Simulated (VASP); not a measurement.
# Cr (P6/mmm) in VASP: notebook

Runs on Cr. Level: LDA. Tasks: single point.

Everything below comes from runs of VASP 6.6.1. Logs are shortened: lines on timing, memory, paths and dates and some standing lists are left out, and cuts for length are marked.

## Step 1: The cell of the first run

The structure is hexagonal, space group P6/mmm (No. 191). The conventional cell has a = 4.206 Å, b = 4.206 Å, c = 2.259 Å, α = 90.00°, β = 90.00°, γ = 120.00°. Within 3.0 Å of Cr (site symmetry 6/mmm) lie 14 Cr at 2.26 to 2.68 Å. Cr (site symmetry -6m2) has 11 Cr at 2.26 to 2.68 Å within 3.0 Å.

This isn't the form of Cr at room conditions, which is bcc.

## Step 2: Single point, LDA (11.54 Å³/atom)

The input, INCAR:

```
PREC = Accurate ; ENCUT = 520
EDIFF = 1E-7 ; ISMEAR = -1
SIGMA = 0.1 ; LREAL = False
LASPH = True ; NELM = 100
ALGO = Normal ; ISIF = 2
LWAVE = False ; LCHARG = False
GGA = CA ; NBANDS = 25
```

The input, KPOINTS:

```
regular mesh
0
Gamma
  10 10 16
```

The input, POSCAR:

```
Cr
1.0
    4.2061349001      0.0000000000      0.0000000000
   -2.1030674501      3.6426196753      0.0000000000
    0.0000000000      0.0000000000      2.2593862048
Cr
3
Direct
    1.0000000000      0.0000000000      0.0000000000
    0.3333333333      0.6666666667      0.5000000000
    0.6666666667      0.3333333333      0.5000000000
```

Potentials or basis: VASP PAW LDA potentials, release 64 (Cr_pv).

Command:

```sh
$ cat potpaw_LDA.64/Cr_pv/POTCAR > POTCAR
$ mpirun -np 1 vasp_std > vasp.out
```

OUTCAR:

```text
PREC = Accurate
   ENCUT = 520
   EDIFF = 1E-7
   ISMEAR = -1
   LREAL = False
   LASPH = True
   NELM = 100
   ISIF = 2
   GGA = CA

 ion  position               nearest neighbor table
   1  0.000  0.000  0.000-   2 2.68   3 2.68   2 2.68   3 2.68   3 2.68   3 2.68   2 2.68   2 2.68
                             3 2.68   3 2.68   2 2.68   2 2.68
   2  0.333  0.667  0.500-   3 2.43   3 2.43   3 2.43   1 2.68   1 2.68   1 2.68   1 2.68   1 2.68
                             1 2.68
   3  0.667  0.333  0.500-   2 2.43   2 2.43   2 2.43   1 2.68   1 2.68   1 2.68   1 2.68   1 2.68
                             1 2.68

  LATTYP: Found a hexagonal cell.
 ALAT       =     4.2061349001
 C/A-ratio  =     0.5371644653

  Lattice vectors:

 A1 = (   4.2061349001,   0.0000000000,   0.0000000000)
 A2 = (  -2.1030674501,   3.6426196753,   0.0000000000)
 A3 = (   0.0000000000,   0.0000000000,   2.2593862048)

Analysis of symmetry for initial positions (statically):
=====================================================================
 Subroutine PRICEL returns:
 Original cell was already a primitive cell.

 Routine SETGRP: Setting up the symmetry group for a
 hexagonal supercell.

 Subroutine GETGRP returns: Found 24 space group operations
 (whereof 24 operations were pure point group operations)
 out of a pool of 24 trial point group operations.

The static configuration has the point symmetry D_6h.

Analysis of symmetry for dynamics (positions and initial velocities):
=====================================================================
 Subroutine PRICEL returns:
 Original cell was already a primitive cell.

 Routine SETGRP: Setting up the symmetry group for a
 hexagonal supercell.

 Subroutine GETGRP returns: Found 24 space group operations
 (whereof 24 operations were pure point group operations)
 out of a pool of 24 trial point group operations.

The dynamic configuration has the point symmetry D_6h.

 Subroutine INISYM returns: Found 24 space group operations
 (whereof 24 operations are pure point group operations),
 and found     1 'primitive' translations

----------------------------------------------------------------------------------------

                                     Primitive cell

  volume of cell :      34.6168

  direct lattice vectors                    reciprocal lattice vectors
     4.206134900  0.000000000  0.000000000     0.237747962  0.137263850  0.000000000
    -2.103067450  3.642619675  0.000000000     0.000000000  0.274527700  0.000000000
     0.000000000  0.000000000  2.259386205     0.000000000  0.000000000  0.442598082

  length of vectors
     4.206134900  4.206134900  2.259386205     0.274527700  0.274527700  0.442598082

  position of ions in fractional coordinates (direct lattice)
     0.000000000  0.000000000  0.000000000
     0.333333333  0.666666667  0.500000000
     0.666666667  0.333333333  0.500000000

  ion indices of the primitive-cell ions
   primitive index   ion index
                 1           1
                 2           2
                 3           3

----------------------------------------------------------------------------------------

 KPOINTS: regular mesh

Automatic generation of k-mesh.
 Grid dimensions read from file:
 generate k-points for:   10   10   16

 Generating k-lattice:

  Cartesian coordinates                     Fractional coordinates (reciprocal lattice)
     0.023774796  0.013726385  0.000000000     0.100000000  0.000000000  0.000000000
     0.000000000  0.027452770  0.000000000     0.000000000  0.100000000  0.000000000
     0.000000000  0.000000000  0.027662380     0.000000000  0.000000000  0.062500000

  Length of vectors
     0.027452770  0.027452770  0.027662380

  Shift w.r.t. Gamma in fractional coordinates (k-lattice)
     0.000000000  0.000000000  0.000000000

 Subroutine IBZKPT returns following result:
 ===========================================

 Found    126 irreducible k-points:

 Following reciprocal coordinates:
            Coordinates               Weight
  0.000000  0.000000  0.000000      1.000000
  0.100000 -0.000000  0.000000      6.000000
  0.200000 -0.000000  0.000000      6.000000
  0.300000 -0.000000  0.000000      6.000000
  0.400000  0.000000  0.000000      6.000000
  0.500000  0.000000  0.000000      3.000000
[... 16 lines left out ...]
  0.300000  0.100000  0.062500     24.000000
  0.400000  0.100000  0.062500     24.000000
 [... further k-points ...]
   k-points           NKPTS =    126   k-points in BZ     NKDIM =    126   number of bands    NBANDS=     25
   number of dos      NEDOS =    301   number of ions     NIONS =      3
   total plane-waves  NPLWV =  18432
   dimension x,y,z NGX =    32 NGY =   32 NGZ =   18
   dimension x,y,z NGXF=    64 NGYF=   64 NGZF=   36
   ions per type =               3
   NGX,Y,Z   is equivalent  to a cutoff of  12.65, 12.65, 13.24 a.u.
   NGXF,Y,Z  is equivalent  to a cutoff of  25.30, 25.30, 26.49 a.u.
 SYSTEM =  unknown system
   PREC   = accura    normal or accurate (medium, high low for compatibility)
   ISTART =      0    job   : 0-new  1-cont  2-samecut
   ICHARG =      2    charge: 1-file 2-atom 10-const
   ISPIN  =      1    spin polarized calculation?
   LNONCOLLINEAR =      F non collinear calculations
   LSORBIT =      F    spin-orbit coupling
   LASPH  =      T    aspherical Exc in radial PAW
   ENCUT  =  520.0 eV  38.22 Ry    6.18 a.u.   7.82  7.82  4.20*2*pi/ulx,y,z
   NELM   =    100;   NELMIN=  2; NELMDL= -5     # of ELM steps
   EDIFF  = 0.1E-06   stopping-criterion for ELM
   LREAL  =      F    real-space projection
   EDIFFG = 0.1E-05   stopping-criterion for IOM
   NSW    =      0    number of steps for IOM
   IBRION =     -1    ionic relax: 0-MD 1-quasi-New 2-CG
   NFREE  =      0    steps in history (QN), initial steepest desc. (CG)
   ISIF   =      2    stress and relaxation
   ISYM   =      2    0-nonsym 1-usesym 2-fastsym
   POTIM  = 0.5000    time-step for ionic-motion
   TEBEG  =    0.0;   TEEND  =   0.0 temperature during run
   PSTRESS=    0.0 pullay stress
   NELECT =      36.0000    total number of electrons
   NUPDOWN=      -1.0000    fix difference up-down
   EMIN   =  10.00;   EMAX   =-10.00  energy-range for DOS
   EFERMI =   0.00;   METHOD = LEGACY
   ISMEAR =    -1;   SIGMA  =   0.10  broadening in eV -4-tet -1-fermi 0-gaus
   EFERMI_NEDOS =   21; number of points for ismear=-14 and -15
   IALGO  =     38    algorithm
   IMIX   =      4    mixing-type and parameters
     AMIX     =   0.40;   BMIX     =  1.00
     AMIX_MAG =   1.60;   BMIX_MAG =  1.00
  volume/ion in A,a.u.               =      11.54        77.87
  Fermi-wavevector in a.u.,A,eV,Ry     =   1.658618  3.134334 37.429835  2.751015
  Thomas-Fermi vector in A             =   2.746168
   LORBIT       =      0    0 simple, 1 ext, 2 COOP (PROOUT), +10 PAW based schemes
   GGA     = CA    functional components
   LHFCALC =     F    Hartree Fock is set to
   AEXX    =    0.0000 exact exchange contribution
   IVDW    =     0    specifies the selected vdW correction
   LEPSILON=     F    determine dielectric tensor
   LRPA    =     F    only Hartree local field effects (RPA)
 non-spin polarized calculation
  energy-cutoff  :      520.00
  volume of cell :       34.62
 maximum number of plane-waves:       956
 NGX is ok and might be reduce to    32
   NGX = 15   NGY = 15   NGZ =  9

 number of electron      35.9999999 magnetization

 Free energy of the ion-electron system (eV)
  ---------------------------------------------------
  ext. energy  EPLUGINS =         0.00000000
  ---------------------------------------------------
  free energy    TOTEN  =       -30.88853684 eV

  energy without entropy =      -30.73977891  energy(sigma->0) =      -30.81415788

 E-fermi :  10.7332     XC(G=0): -13.9748

 val. band max:       10.7298179459   @ k =   0.3000   0.1000   0.1875
 cond. band min:      10.7339806575   @ k =   0.1000   0.1000   0.4375
 fundamental gap:      0.0041627116
 Fermi energy:        10.7331838518

 k-point     1 :       0.0000    0.0000    0.0000
  band No.  band energies     occupation
      1     -32.0453      2.00000
      2     -32.0453      2.00000
      3     -32.0197      2.00000
      4     -32.0197      2.00000
      5     -31.4319      2.00000
      6     -31.4319      2.00000
[... 17 lines left out ...]
     24      13.4466      0.00000
     25      13.4466      0.00000

 k-point     2 :       0.1000   -0.0000    0.0000
  band No.  band energies     occupation
      1     -32.1135      2.00000
      2     -32.1008      2.00000
      3     -31.9470      2.00000
      4     -31.9391      2.00000
      5     -31.4579      2.00000
      6     -31.4360      2.00000
[... 17 lines left out ...]
     24      13.3730      0.00000
     25      13.4337      0.00000

 k-point     3 :       0.2000   -0.0000    0.0000
  band No.  band energies     occupation
      1     -32.1825      2.00000
      2     -32.1284      2.00000
      3     -31.8651      2.00000
      4     -31.8433      2.00000
      5     -31.5284      2.00000
      6     -31.4480      2.00000
[... 17 lines left out ...]
     24      13.1701      0.00000
     25      13.3942      0.00000

 k-point     4 :       0.3000   -0.0000    0.0000
  band No.  band energies     occupation
      1     -32.2362      2.00000
      2     -32.1100      2.00000
      3     -31.7921      2.00000
      4     -31.7818      2.00000
      5     -31.6110      2.00000
      6     -31.4662      2.00000
[... 17 lines left out ...]
     24      12.9000      0.00000
     25      13.3270      0.00000

 k-point     5 :       0.4000    0.0000    0.0000
  band No.  band energies     occupation
      1     -32.2702      2.00000
      2     -32.0469      2.00000
      3     -31.8328      2.00000
      4     -31.7378      2.00000
      5     -31.6253      2.00000
      6     -31.4855      2.00000
[... 17 lines left out ...]
     24      13.0052      0.00000
     25      13.2064      0.00000

 k-point     6 :       0.5000    0.0000    0.0000
  band No.  band energies     occupation
      1     -32.2818      2.00000
      2     -31.9654      2.00000
      3     -31.9264      2.00000
      4     -31.7166      2.00000
      5     -31.6141      2.00000
      6     -31.4947      2.00000
[... 17 lines left out ...]
     24      13.0588      0.00000
     25      13.0625      0.00000
[... 393 lines left out ...]
 k-point    21 :       0.1000    0.1000    0.0625
  band No.  band energies     occupation
      1     -32.1420      2.00000
      2     -32.1307      2.00000
      3     -31.8755      2.00000
      4     -31.8658      2.00000
      5     -31.5051      2.00000
      6     -31.4405      2.00000
[... 17 lines left out ...]
     24      13.1175      0.00000
     25      13.3038      0.00000

 k-point    22 :       0.2000    0.1000    0.0625
  band No.  band energies     occupation
      1     -32.1896      2.00000
      2     -32.1353      2.00000
      3     -31.8146      2.00000
      4     -31.7846      2.00000
      5     -31.5850      2.00000
      6     -31.4532      2.00000
[... 17 lines left out ...]
     24      12.8565      0.00000
     25      13.2475      0.00000

 k-point    23 :       0.3000    0.1000    0.0625
  band No.  band energies     occupation
      1     -32.2284      2.00000
      2     -32.0935      2.00000
      3     -31.8108      2.00000
      4     -31.7306      2.00000
      5     -31.6318      2.00000
      6     -31.4690      2.00000
[... 17 lines left out ...]
     24      12.8908      0.00000
     25      13.1602      0.00000

 k-point    24 :       0.4000    0.1000    0.0625
  band No.  band energies     occupation
      1     -32.2491      2.00000
      2     -32.0126      2.00000
      3     -31.9037      2.00000
      4     -31.7005      2.00000
      5     -31.6180      2.00000
      6     -31.4812      2.00000
[... 17 lines left out ...]
     24      13.0362      0.00000
     25      13.1144      0.00000

 [... further k-points ...]
[... 5 lines left out ...]
  --------------------------------------------------------------------------------------
  -------------------------------------------------------------------------------------
  Total       -2.1321042     -2.1321042     -2.1130595      0.0000000     -0.0000000     -0.0000000
  in kB      -98.6805397    -98.6805397    -97.7990887      0.0000000     -0.0000000     -0.0000000
  external PRESSURE =     -98.3867227 kB  Pullay stress =       0.0000000 kB

 VOLUME and BASIS-vectors are now :
 -----------------------------------------------------------------------------
  energy-cutoff  :      520.00
  volume of cell :       34.62
      direct lattice vectors                 reciprocal lattice vectors
     4.206134900  0.000000000  0.000000000     0.237747962  0.137263850  0.000000000
    -2.103067450  3.642619675  0.000000000     0.000000000  0.274527700  0.000000000
     0.000000000  0.000000000  2.259386205     0.000000000  0.000000000  0.442598082

 POSITION                                       TOTAL-FORCE (eV/Angst)
 -----------------------------------------------------------------------------------
      0.00000      0.00000      0.00000         0.000000      0.000000      0.000000
     -0.00000      2.42841      1.12969        -0.000000      0.000000     -0.000000
      2.10307      1.21421      1.12969         0.000000     -0.000000      0.000000
 -----------------------------------------------------------------------------------
    total drift:                               -0.000000      0.000000      0.000000

  FREE ENERGIE OF THE ION-ELECTRON SYSTEM (eV)
  ---------------------------------------------------
  free  energy   TOTEN  =       -30.8885368440 eV

  energy  without entropy=      -30.7397789133  energy(sigma->0) =      -30.81415788
```

Wall time 2.6 min (1 thread of AMD EPYC 7R43 (Zen 3), shared host); peak memory 0.15 GiB.

Results:

```yaml
Free_energy: -30.8885 eV
Pressure: -9.8 GPa
Band_gap_on_the_k_mesh: zero (bands 18 and 19 overlap by 0.91 eV)
```

Levels at points of the mesh, in eV from the Fermi level:
```
           k point  band 15  band 16  band 17  band 18  band 19  band 20  band 21  band 22
(0.00, 0.00, 0.00)    -2.11    -2.11    -1.92    -0.38    -0.38     1.36     1.36     1.42
(0.50, 0.00, 0.00)    -2.06    -1.88    -1.71     0.53     0.79     1.37     1.50     1.56
(0.00, 0.00, 0.50)    -1.56    -1.01    -1.01     0.08     0.08     1.56     1.56     2.00
(0.50, 0.00, 0.50)    -1.44    -1.37    -0.19    -0.11     0.88     1.05     1.54     1.62
```

Caveat: the cell stands under tension; the run has no spin polarisation. Spin polarisation is off, so any magnetic state and its effect on volume and gap are missing.

## Step 3: Single point, LDA (11.98 Å³/atom)

This run uses another cell than the first one, of 11.98 Å³/atom.

The input, INCAR:

```
SYSTEM = Cr
PREC     = Accurate       ! precision mode
ENCUT    = 520            ! plane-wave cutoff, eV
EDIFF    = 1E-6           ! SCF threshold, eV
ISMEAR   = -1             ! smearing method
SIGMA    = 0.1            ! smearing width, eV
LREAL    = .False.        ! projectors in reciprocal space
LASPH    = .True.         ! aspherical terms in the spheres
NELM     = 100            ! most SCF steps
ALGO     = Normal         ! electronic algorithm
ISIF     = 2              ! what is computed and relaxed
LWAVE    = .False.        ! write WAVECAR
LCHARG   = .True.         ! write CHGCAR
LELF     = .True.         ! ELF
LVHAR    = .True.       
NBANDS   = 25             ! bands
```

The input, KPOINTS:

```
regular mesh
0
Gamma
  10 10 16
  0 0 0
```

The input, POSCAR:

```
Cr
1.0
    4.2593827668      0.0000000000      0.0000000000
   -2.1296913834      3.6887336805      0.0000000000
    0.0000000000      0.0000000000      2.2879890666
Cr
3
Direct
    1.0000000000      0.0000000000      0.0000000000
    0.3333333333      0.6666666667      0.5000000000
    0.6666666667      0.3333333333      0.5000000000
```

Potentials or basis: VASP PAW LDA potentials, release 64 (Cr_pv).

Command:

```sh
$ cat potpaw_LDA.64/Cr_pv/POTCAR > POTCAR
$ mpirun -np 1 vasp_std > vasp.out
```

Wall time 2.4 min (1 thread of AMD EPYC 7R43 (Zen 3), shared host); peak memory 0.16 GiB.

Results (log left out):

| Quantity | Value |
| --- | --- |
| Free energy | -30.7725 eV |
| Pressure | -17.9 GPa |
| Band gap on the k mesh | zero (bands 18 and 19 overlap by 0.81 eV) |

Stress tensor (GPa, compression positive):
```
-17.61   0.00   0.00
  0.00 -17.61   0.00
  0.00   0.00 -18.39
```

Levels at points of the mesh, in eV from the Fermi level:
| k point | band 14 | band 15 | band 16 | band 17 | band 18 | band 19 | band 20 | band 21 | band 22 | band 23 |
| --- | --- | --- | --- | --- | --- | --- | --- | --- | --- | --- |
| (0.00, 0.00, 0.00) | -2.09 | -2.02 | -2.02 | -1.83 | -0.35 | -0.35 | 1.30 | 1.30 | 1.35 | 1.35 |
| (0.50, 0.00, 0.00) | -2.39 | -1.95 | -1.79 | -1.61 | 0.46 | 0.76 | 1.30 | 1.43 | 1.49 | 1.71 |
| (0.00, 0.00, 0.50) | -2.39 | -1.54 | -0.95 | -0.95 | 0.07 | 0.07 | 1.49 | 1.49 | 1.90 | 1.90 |
| (0.50, 0.00, 0.50) | -1.90 | -1.36 | -1.29 | -0.18 | -0.10 | 0.83 | 0.97 | 1.46 | 1.55 | 2.50 |

Caveat: the cell stands under tension; the run has no spin polarisation.

(Continued in part 2 of 2.)
